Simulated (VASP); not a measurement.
# KCdCO3F (P-6m2) in VASP: single point with PBE

Aim: the single point of KCdCO3F with PBE.

Program: VASP 6.6.1. These are calculated values, not measurements. Logs are shortened: lines on timing, memory, paths and dates and some standing lists are left out, and cuts for length are marked.

### 1 The cell of the first run

It takes space group P-6m2 (No. 187, hexagonal). The conventional cell has a = 5.132 Å, b = 5.132 Å, c = 4.489 Å, α = 90.00°, β = 90.00°, γ = 120.00°. K (site symmetry -6m2) has 6 O at 2.80 Å and 3 F at 2.96 Å and 6 Cd at 3.72 Å and 6 C at 3.72 Å within 3.8 Å. Cd (site symmetry -6m2) has 2 F at 2.24 Å and 6 O at 2.57 Å and 3 C at 2.96 Å within 3.0 Å. C (site symmetry -6m2) has 3 O at 1.29 Å within 1.7 Å. O (site symmetry mm2) has 1 C at 1.29 Å within 1.7 Å. Within 3.0 Å of F (site symmetry -6m2) lie 2 Cd at 2.24 Å and 3 K at 2.96 Å.

### 2 Single point, PBE

Contents of INCAR:

```
PREC     = Accurate       # precision mode
ENCUT    = 700            # plane-wave cutoff, eV
EDIFF    = 1E-6           # SCF threshold, eV
ISMEAR   = 0              # smearing method
SIGMA    = 0.02           # smearing width, eV
LREAL    = F              # projectors in reciprocal space
LASPH    = T              # aspherical terms in the spheres
NELM     = 120            # most SCF steps
ALGO     = Normal         # electronic algorithm
ISIF     = 2              # what is computed and relaxed
LWAVE    = F              # write WAVECAR
LCHARG   = F              # write CHGCAR
GGA      = PE             # functional
NBANDS   = 38             # bands
GGA_COMPAT= F
```

Contents of KPOINTS:

```
Automatic mesh
0
Gamma
  6 6 6
```

Contents of POSCAR:

```
KCdCO3F
1.0
    5.1321930659      0.0000000000      0.0000000000
   -2.5660965329      4.4446095722      0.0000000000
    0.0000000000      0.0000000000      4.4893336311
K Cd C O F
1 1 1 3 1
Direct
    0.0000000000      0.0000000000      0.0000000000
    0.6666666667      0.3333333333      0.5000000000
    0.3333333333      0.6666666667      0.5000000000
    0.1878708457      0.3757416913      0.5000000000
    0.1878708457      0.8121291543      0.5000000000
    0.6242583087      0.8121291543      0.5000000000
    0.6666666667      0.3333333333      0.0000000000
```

Potentials or basis: VASP PAW PBE potentials, release 64 (K_sv, Cd_sv_GW, C, O, F).

On the command line:

```console
$ cat potpaw_PBE.64/K_sv/POTCAR potpaw_PBE.64/Cd_sv_GW/POTCAR potpaw_PBE.64/C/POTCAR potpaw_PBE.64/O/POTCAR potpaw_PBE.64/F/POTCAR > POTCAR
$ mpirun -np 1 vasp_std > vasp.out
```

OUTCAR:

```text
PREC = Accurate
   ENCUT = 700
   EDIFF = 1E-6
   ISMEAR = 0
   LREAL = F
   LASPH = T
   NELM = 120
   ISIF = 2
   GGA = PE

 ion  position               nearest neighbor table
   1  0.000  0.000  0.000-   4 2.80   4 2.80   6 2.80   6 2.80   5 2.80   5 2.80
   2  0.667  0.333  0.500-   7 2.24   7 2.24
   3  0.333  0.667  0.500-   5 1.29   4 1.29   6 1.29
   4  0.188  0.376  0.500-   3 1.29   1 2.80   1 2.80
   5  0.188  0.812  0.500-   3 1.29   1 2.80   1 2.80
   6  0.624  0.812  0.500-   3 1.29   1 2.80   1 2.80
   7  0.667  0.333  0.000-   2 2.24   2 2.24

  LATTYP: Found a hexagonal cell.
 ALAT       =     5.1321930659
 C/A-ratio  =     0.8747398185

  Lattice vectors:

 A1 = (   5.1321930659,   0.0000000000,   0.0000000000)
 A2 = (  -2.5660965329,   4.4446095722,   0.0000000000)
 A3 = (   0.0000000000,   0.0000000000,   4.4893336311)

Analysis of symmetry for initial positions (statically):
=====================================================================
 Subroutine PRICEL returns:
 Original cell was already a primitive cell.

 Routine SETGRP: Setting up the symmetry group for a
 hexagonal supercell.

 Subroutine GETGRP returns: Found 12 space group operations
 (whereof 12 operations were pure point group operations)
 out of a pool of 24 trial point group operations.

The static configuration has the point symmetry D_3h.

Analysis of symmetry for dynamics (positions and initial velocities):
=====================================================================
 Subroutine PRICEL returns:
 Original cell was already a primitive cell.

 Routine SETGRP: Setting up the symmetry group for a
 hexagonal supercell.

 Subroutine GETGRP returns: Found 12 space group operations
 (whereof 12 operations were pure point group operations)
 out of a pool of 24 trial point group operations.

The dynamic configuration has the point symmetry D_3h.

 Subroutine INISYM returns: Found 12 space group operations
 (whereof 12 operations are pure point group operations),
 and found     1 'primitive' translations

----------------------------------------------------------------------------------------

                                     Primitive cell

  volume of cell :     102.4044

  direct lattice vectors                    reciprocal lattice vectors
     5.132193066  0.000000000  0.000000000     0.194848477  0.112495820  0.000000000
    -2.566096533  4.444609572  0.000000000     0.000000000  0.224991641  0.000000000
     0.000000000  0.000000000  4.489333631     0.000000000  0.000000000  0.222750208

  length of vectors
     5.132193066  5.132193066  4.489333631     0.224991641  0.224991641  0.222750208

  position of ions in fractional coordinates (direct lattice)
     0.000000000  0.000000000  0.000000000
     0.666666667  0.333333333  0.500000000
     0.333333333  0.666666667  0.500000000
     0.187870846  0.375741691  0.500000000
     0.187870846  0.812129154  0.500000000
     0.624258309  0.812129154  0.500000000
     0.666666667  0.333333333  0.000000000

  ion indices of the primitive-cell ions
   primitive index   ion index
                 1           1
                 2           2
                 3           3
                 4           4
                 5           5
                 6           6
                 7           7

----------------------------------------------------------------------------------------

 KPOINTS: Automatic mesh

Automatic generation of k-mesh.
 Grid dimensions read from file:
 generate k-points for:    6    6    6

 Generating k-lattice:

  Cartesian coordinates                     Fractional coordinates (reciprocal lattice)
     0.032474746  0.018749303  0.000000000     0.166666667  0.000000000  0.000000000
     0.000000000  0.037498607  0.000000000     0.000000000  0.166666667  0.000000000
     0.000000000  0.000000000  0.037125035     0.000000000  0.000000000  0.166666667

  Length of vectors
     0.037498607  0.037498607  0.037125035

  Shift w.r.t. Gamma in fractional coordinates (k-lattice)
     0.000000000  0.000000000  0.000000000

 Subroutine IBZKPT returns following result:
 ===========================================

 Found     28 irreducible k-points:

 Following reciprocal coordinates:
            Coordinates               Weight
  0.000000  0.000000  0.000000      1.000000
  0.166667 -0.000000  0.000000      6.000000
  0.333333  0.000000  0.000000      6.000000
  0.500000 -0.000000  0.000000      3.000000
  0.166667  0.166667  0.000000      6.000000
  0.333333  0.166667  0.000000     12.000000
[... 16 lines left out ...]
  0.166667 -0.000000  0.500000      6.000000
  0.333333  0.000000  0.500000      6.000000
 [... further k-points ...]
   k-points           NKPTS =     28   k-points in BZ     NKDIM =     28   number of bands    NBANDS=     38
   number of dos      NEDOS =    301   number of ions     NIONS =      7
   total plane-waves  NPLWV =  92160
   dimension x,y,z NGX =    48 NGY =   48 NGZ =   40
   dimension x,y,z NGXF=    96 NGYF=   96 NGZF=   80
   ions per type =               1   1   1   3   1
   NGX,Y,Z   is equivalent  to a cutoff of  15.55, 15.55, 14.81 a.u.
   NGXF,Y,Z  is equivalent  to a cutoff of  31.10, 31.10, 29.63 a.u.
 SYSTEM =  unknown system
   PREC   = accura    normal or accurate (medium, high low for compatibility)
   ISTART =      0    job   : 0-new  1-cont  2-samecut
   ICHARG =      2    charge: 1-file 2-atom 10-const
   ISPIN  =      1    spin polarized calculation?
   LNONCOLLINEAR =      F non collinear calculations
   LSORBIT =      F    spin-orbit coupling
   LASPH  =      T    aspherical Exc in radial PAW
   ENCUT  =  700.0 eV  51.45 Ry    7.17 a.u.  11.07 11.07  9.68*2*pi/ulx,y,z
   NELM   =    120;   NELMIN=  2; NELMDL= -5     # of ELM steps
   EDIFF  = 0.1E-05   stopping-criterion for ELM
   LREAL  =      F    real-space projection
   EDIFFG = 0.1E-04   stopping-criterion for IOM
   NSW    =      0    number of steps for IOM
   IBRION =     -1    ionic relax: 0-MD 1-quasi-New 2-CG
   NFREE  =      0    steps in history (QN), initial steepest desc. (CG)
   ISIF   =      2    stress and relaxation
   ISYM   =      2    0-nonsym 1-usesym 2-fastsym
   POTIM  = 0.5000    time-step for ionic-motion
   TEBEG  =    0.0;   TEEND  =   0.0 temperature during run
   PSTRESS=    0.0 pullay stress
   NELECT =      58.0000    total number of electrons
   NUPDOWN=      -1.0000    fix difference up-down
   EMIN   =  10.00;   EMAX   =-10.00  energy-range for DOS
   EFERMI =   0.00;   METHOD = LEGACY
   ISMEAR =     0;   SIGMA  =   0.02  broadening in eV -4-tet -1-fermi 0-gaus
   EFERMI_NEDOS =   21; number of points for ismear=-14 and -15
   IALGO  =     38    algorithm
   IMIX   =      4    mixing-type and parameters
     AMIX     =   0.40;   BMIX     =  1.00
     AMIX_MAG =   1.60;   BMIX_MAG =  1.00
  volume/ion in A,a.u.               =      14.63        98.72
  Fermi-wavevector in a.u.,A,eV,Ry     =   1.354497  2.559628 24.962088  1.834662
  Thomas-Fermi vector in A             =   2.481664
   LORBIT       =      0    0 simple, 1 ext, 2 COOP (PROOUT), +10 PAW based schemes
   GGA     = PE    functional components
   LHFCALC =     F    Hartree Fock is set to
   AEXX    =    0.0000 exact exchange contribution
   IVDW    =     0    specifies the selected vdW correction
   LEPSILON=     F    determine dielectric tensor
   LRPA    =     F    only Hartree local field effects (RPA)
 non-spin polarized calculation
 Gauss-broadening in eV      SIGMA  =   0.02
  energy-cutoff  :      700.00
  volume of cell :      102.40
 maximum number of plane-waves:      4328
 NGX is ok and might be reduce to    48

 number of electron      57.9999997 magnetization

 Free energy of the ion-electron system (eV)
  ---------------------------------------------------
  ext. energy  EPLUGINS =         0.00000000
  ---------------------------------------------------
  free energy    TOTEN  =       -39.95138317 eV

  energy without entropy =      -39.95138317  energy(sigma->0) =      -39.95138317

 E-fermi :   0.7840     XC(G=0):  -9.2732

 val. band max:        0.6505951512   @ k =   0.0000   0.0000   0.5000
 cond. band min:       2.4260097308   @ k =   0.0000   0.0000   0.0000
 fundamental gap:      1.7754145795
 Fermi energy:         0.7840288328

 k-point     1 :       0.0000    0.0000    0.0000
  band No.  band energies     occupation
      1     -99.9667      2.00000
      2     -61.0554      2.00000
      3     -61.0554      2.00000
      4     -61.0448      2.00000
      5     -27.0903      2.00000
      6     -21.1653      2.00000
[... 30 lines left out ...]
     37      11.0005      0.00000
     38      11.5935      0.00000

 k-point     2 :       0.1667   -0.0000    0.0000
  band No.  band energies     occupation
      1     -99.9667      2.00000
      2     -61.0554      2.00000
      3     -61.0554      2.00000
      4     -61.0448      2.00000
      5     -27.0895      2.00000
      6     -21.1506      2.00000
[... 30 lines left out ...]
     37      10.8609      0.00000
     38      11.0266      0.00000

 k-point     3 :       0.3333    0.0000    0.0000
  band No.  band energies     occupation
      1     -99.9667      2.00000
      2     -61.0554      2.00000
      3     -61.0554      2.00000
      4     -61.0448      2.00000
      5     -27.0880      2.00000
      6     -21.1169      2.00000
[... 30 lines left out ...]
     37      10.6962      0.00000
     38      11.0556      0.00000

 k-point     4 :       0.5000   -0.0000    0.0000
  band No.  band energies     occupation
      1     -99.9667      2.00000
      2     -61.0554      2.00000
      3     -61.0554      2.00000
      4     -61.0448      2.00000
      5     -27.0872      2.00000
      6     -21.0961      2.00000
[... 30 lines left out ...]
     37      10.7037      0.00000
     38      11.0954      0.00000
[... 703 lines left out ...]
      4     -61.0450      2.00000
      5     -27.0836      2.00000
      6     -21.1430      2.00000
[... 30 lines left out ...]
     37      10.6143      0.00000
     38      11.8573      0.00000

 k-point    23 :       0.1667   -0.0000    0.5000
  band No.  band energies     occupation
      1     -99.9667      2.00000
      2     -61.0554      2.00000
      3     -61.0554      2.00000
      4     -61.0450      2.00000
      5     -27.0830      2.00000
      6     -21.1281      2.00000
[... 30 lines left out ...]
     37      10.6490      0.00000
     38      11.9060      0.00000

 k-point    24 :       0.3333    0.0000    0.5000
  band No.  band energies     occupation
      1     -99.9667      2.00000
      2     -61.0554      2.00000
      3     -61.0554      2.00000
      4     -61.0450      2.00000
      5     -27.0819      2.00000
      6     -21.0976      2.00000
[... 30 lines left out ...]
     37      10.9154      0.00000
     38      11.2860      0.00000

 [... further k-points ...]
[... 5 lines left out ...]
  --------------------------------------------------------------------------------------
  -------------------------------------------------------------------------------------
  Total        0.3300577      0.3300577     -0.1382388      0.0000000      0.0000000      0.0000000
  in kB        5.1639489      5.1639489     -2.1628288      0.0000000      0.0000000      0.0000000
  external PRESSURE =       2.7216897 kB  Pullay stress =       0.0000000 kB

 VOLUME and BASIS-vectors are now :
 -----------------------------------------------------------------------------
  energy-cutoff  :      700.00
  volume of cell :      102.40
      direct lattice vectors                 reciprocal lattice vectors
     5.132193066  0.000000000  0.000000000     0.194848477  0.112495820  0.000000000
    -2.566096533  4.444609572  0.000000000     0.000000000  0.224991641  0.000000000
     0.000000000  0.000000000  4.489333631     0.000000000  0.000000000  0.222750208

 POSITION                                       TOTAL-FORCE (eV/Angst)
 -----------------------------------------------------------------------------------
      0.00000      0.00000      0.00000         0.000000     -0.000000      0.000000
      2.56610      1.48154      2.24467         0.000000     -0.000000      0.000000
     -0.00000      2.96307      2.24467         0.000000     -0.000000      0.000000
      0.00000      1.67003      2.24467        -0.000000     -0.257681      0.000000
     -1.11981      3.60960      2.24467        -0.223158      0.128840     -0.000000
      1.11981      3.60960      2.24467         0.223158      0.128840     -0.000000
      2.56610      1.48154      0.00000         0.000000     -0.000000      0.000000
 -----------------------------------------------------------------------------------
    total drift:                               -0.000001      0.000001      0.000000

  FREE ENERGIE OF THE ION-ELECTRON SYSTEM (eV)
  ---------------------------------------------------
  free  energy   TOTEN  =       -39.9513831659 eV

  energy  without entropy=      -39.9513831659  energy(sigma->0) =      -39.95138317
```

It took 4.1 min on 1 thread of Intel Xeon Platinum 8375C at 2.90GHz (Ice Lake), shared host; peak memory 0.43 GiB.

Results:

```yaml
Free_energy: -39.9514 eV
Pressure: 0.3 GPa
Largest_force: 0.258 eV/Å
Band_gap_on_the_k_mesh: 1.78 eV
```

Forces in eV/Å, atoms in the order of the input:
```
K    0.000  0.000  0.000
Cd   0.000  0.000  0.000
C    0.000  0.000  0.000
O    0.000 -0.258  0.000
O   -0.223  0.129  0.000
O    0.223  0.129  0.000
F    0.000  0.000  0.000
```

Levels at points of the mesh, in eV from the valence-band top:
| k point | band 25 | band 26 | band 27 | band 28 | band 29 | band 30 | band 31 | band 32 | band 33 | band 34 |
| --- | --- | --- | --- | --- | --- | --- | --- | --- | --- | --- |
| (0.00, 0.00, 0.00) | -1.74 | -1.74 | -1.43 | -1.43 | 0.00 | 1.78 | 5.82 | 6.27 | 8.88 | 8.88 |
| (0.50, 0.00, 0.00) | -2.91 | -1.91 | -1.41 | -1.39 | -0.14 | 3.93 | 5.88 | 6.08 | 8.42 | 9.42 |
| (0.00, 0.00, 0.50) | -1.89 | -1.89 | -1.36 | -1.36 | 0.00 | 3.95 | 5.12 | 6.32 | 9.05 | 9.05 |
| (0.50, 0.00, 0.50) | -2.15 | -1.65 | -1.39 | -1.32 | -0.13 | 5.38 | 5.97 | 6.89 | 7.72 | 8.30 |

A k mesh can miss the band edges. Expect the measured gap to be larger: semilocal functionals such as PBE lack the derivative discontinuity.
